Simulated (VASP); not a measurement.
Here is a VASP 6.6.1 calculation.

The input INCAR:

```
SYSTEM = AlCr2C
PREC     = Accurate       ! precision mode
ENCUT    = 600            ! plane-wave cutoff, eV
EDIFF    = 1E-7           ! SCF threshold, eV
ISMEAR   = 0              ! smearing method
SIGMA    = 0.1            ! smearing width, eV
LREAL    = .False.        ! projectors in reciprocal space
LASPH    = .True.         ! aspherical terms in the spheres
NELM     = 100            ! most SCF steps
ALGO     = Normal         ! electronic algorithm
ISIF     = 3              ! what is computed and relaxed
LWAVE    = .False.        ! write WAVECAR
LCHARG   = .False.        ! write CHGCAR
GGA      = PE             ! functional
IBRION   = 2              ! ionic algorithm
NSW      = 100            ! ionic steps
EDIFFG   = -0.002         ! ionic threshold
```

KPOINTS

```
Automatic mesh
0
Gamma
  15 15 4
  0 0 0
```

POSCAR

```
AlCr2C
1.0
    2.8251010646      0.0000000000      0.0000000000
   -1.4125505323      2.4466092902      0.0000000000
    0.0000000000      0.0000000000     12.6013736800
Al Cr C
2 4 2
Direct
    0.6666666700      0.3333333300      0.2500000000
    0.3333333300      0.6666666700      0.7500000000
    0.3333333300      0.6666666700      0.4149411600
    0.6666666700      0.3333333300      0.9149411600
    0.6666666700      0.3333333300      0.5850588400
    0.3333333300      0.6666666700      0.0850588400
    0.0000000000      0.0000000000      0.5000000000
    0.0000000000      0.0000000000      0.0000000000
```

Potentials or basis: VASP PAW PBE potentials, release 64 (Al, Cr_pv, C).

The run is started by

```console
$ cat potpaw_PBE.64/Al/POTCAR potpaw_PBE.64/Cr_pv/POTCAR potpaw_PBE.64/C/POTCAR > POTCAR
$ mpirun -np 1 vasp_std > vasp.out
```

Problem. Estimate the relaxed cell.

Solution. a = 2.842 Å, b = 2.842 Å, c = 12.690 Å, α = 90.00°, β = 90.00°, γ = 120.00°.

Problem. What does it give for the space group after relaxing (to 0.1 Å)?

Solution. P6_3/mmc (No. 194).

Step by step:
```tsv
step	energy change (eV)	largest force (eV/Å)	pressure (GPa)	volume (Å³)
1	0.0000	0.0000	3.66	87.10
2	0.0095	0.3780	-4.35	90.27
3	-0.0154	0.1709	-0.01	88.48
4	-0.0183	0.0253	0.00	88.70
5	-0.0184	0.0004	0.00	88.74
6	-0.0184	0.0033	0.00	88.74
7	-0.0184	0.0008	-0.02	88.75
```

Caveat: the run has no spin polarisation. Spin polarisation is off, so any magnetic state and its effect on volume and gap are missing.

The PBE cell relaxation behind this (8 atoms in its input) took 26 min of wall time on one MPI rank of Intel Xeon Platinum 8275CL (Skylake/Cascade Lake). The host was shared with other jobs.
